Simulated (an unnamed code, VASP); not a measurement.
**One calculation of CoSi2, two programs**

INCAR

```
SYSTEM = CoSi2
ALGO = Normal
DIPOL = 0.5 0.5 0.733
EDIFF = 1E-6
ENCUT = 520
GGA = PE
GGA_COMPAT = .FALSE.
IDIPOL = 3
ISIF = 2
ISMEAR = 1
LASPH = .TRUE.
LCHARG = .TRUE.
LDIPOL = .TRUE.
LELF = .TRUE.
LREAL = .FALSE.
LVACPOTAV = .TRUE.
LVHAR = .TRUE.
LWAVE = .FALSE.
NBANDS = 26
NELM = 120
NELMDL = -8
PREC = Accurate
SIGMA = 0.1
```

File KPOINTS:

```
k-points
0
G
  12 12 1
  0 0 0
```

File POSCAR:

```
CoSi2
1.0
    3.6174699773      0.0000000000      0.0000000000
   -1.8087349886      3.1328208978      0.0000000000
    0.0000000000      0.0000000000     26.3524331396
Si Co
4 2
Direct
    0.0000000000      1.0000000000      0.6417935613
    0.3333333333      0.6666666667      0.7049032771
    0.6666666667      0.3333333333      0.7606246660
    0.0000000000      1.0000000000      0.8237455119
    0.6666666667      0.3333333333      0.6711077689
    0.3333333333      0.6666666667      0.7944365664
```

Input for the unnamed code:

```yaml
crystal:
  lattice:
    - [3.6174699773, 0.0, 0.0]
    - [-1.8087349886, 3.1328208978, 0.0]
    - [0.0, 0.0, 26.3524331396]
  atoms:
    - { symbol: Si, position: [0.0, 1.0, 0.6417935613] }
    - { symbol: Co, position: [0.6666666667, 0.3333333333, 0.6711077689] }
    - { symbol: Si, position: [0.3333333333, 0.6666666667, 0.7049032771] }
    - { symbol: Si, position: [0.6666666667, 0.3333333333, 0.760624666] }
    - { symbol: Co, position: [0.3333333333, 0.6666666667, 0.7944365664] }
    - { symbol: Si, position: [0.0, 1.0, 0.8237455119] }
basis:
  ecutwfc: 420
kpoints:
  mp_grid: { grid: [12, 12, 1] }
hamiltonian:
  xc: pbe
  pseudopotentials: { kind: paw, paw: { folder: soft_1 } }
scf:
  occupations: { method: methfessel_paxton, width: 0.1 }
  n_extra_bands: 10
  max_iter: 160
output:
  forces: true
  eigenvalues: true
efield:
  axis: 3
  dipole_correction: true
```

Alike in both runs: task single point; functional PBE; k mesh 12 × 12 × 1; occupations methfessel-paxton of order 1, width 0.1 eV; no spin polarisation.

|  | VASP | unnamed code |
| --- | --- | --- |
| version | VASP 6.6.1 | unnamed code |
| potentials or method | VASP PAW PBE potentials, release 64 (Si, Co), cutoff 520 eV | scalar-relativistic, plane waves, PAW |
| valence electrons in the cell | 34 | 50 |

The unnamed code gave:

```
gap on the k mesh at the Fermi level (eV) : none
rms of the force components (eV/Å)        : 0.006
```

Question: Estimate VASP's values.

Answer: gap on the k mesh at the Fermi level (eV): none; rms of the force components (eV/Å): 0.005.

A gap of «none» marks a metal or a gap that the smearing closes. The functional is the same, so the differences come from potentials, cutoffs and numerics. VASP's potentials hold 34 valence electrons a cell and the unnamed code's 50, so a difference there can come from the potentials and not from the codes.

Cost of the runs:

|  | unnamed code | VASP |
| --- | --- | --- |
| wall time | 5.1 s | not given |
| run on | 4 threads | 1 core |
| processor | Intel Xeon Platinum 8375C (Ice Lake) | AMD EPYC 7R13 |
| launch command | `dft run input.yaml --threads 4 --pin off --max-ram 12288MiB --backend cpu --events-out ev --progress --plain --runs-dir out` | `mpirun -np 1 vasp_std > vasp.out` |

Each time is that of a single run on a shared host, so it is rough. A run may also have computed things that aren't shown. The unnamed code was a development build. These times show the scale of the cost.
